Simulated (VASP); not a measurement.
Input of a VASP 6.6.1 run:

Contents of INCAR:

```
SYSTEM = WSeS
ALGO = Normal
DIPOL = 0.5 0.5 0.622
EDIFF = 1E-6
ENCUT = 400
GGA = PS
GGA_COMPAT = .FALSE.
IDIPOL = 3
ISIF = 2
ISMEAR = 0
IVDW = 13
LASPH = .TRUE.
LCHARG = .FALSE.
LDIPOL = .TRUE.
LREAL = .FALSE.
LWAVE = .FALSE.
NBANDS = 20
NELM = 120
NELMDL = -8
PREC = Accurate
SIGMA = 0.04
```

The input KPOINTS:

```
k-points
0
G
  12 12 1
  0 0 0
```

File POSCAR:

```
WSeS
1.0
    3.1307378297      0.0000000000      0.0000000000
   -1.5653689148      2.7112984931      0.0000000000
    0.0000000000      0.0000000000     24.5400000000
S W Se
1 1 1
Direct
    0.3333333333      0.6666666667      0.5561093013
    0.6666666667      0.3333333333      0.6196661979
    0.3333333333      0.6666666667      0.6902909852
```

Potentials or basis: VASP PAW PBE potentials, release 64 (S, W_sv, Se).

Command:

```console
$ cat potpaw_PBE.64/S/POTCAR potpaw_PBE.64/W_sv/POTCAR potpaw_PBE.64/Se/POTCAR > POTCAR
$ mpirun -np 1 vasp_std > vasp.out
```

(1) Predict the largest force.

(2) Estimate the dispersion energy per atom.

Results:

(1) 0.078 eV/Å.

(2) -0.192 eV.

Caveat: the PAW data sets were made with another functional, which shifts forces and pressure a little.

Run time: the PBEsol+D4 single point behind this (3 atoms in its input) took 2.7 min of wall time on one MPI rank of AMD EPYC 7R13. The host was shared, so the time is rough.
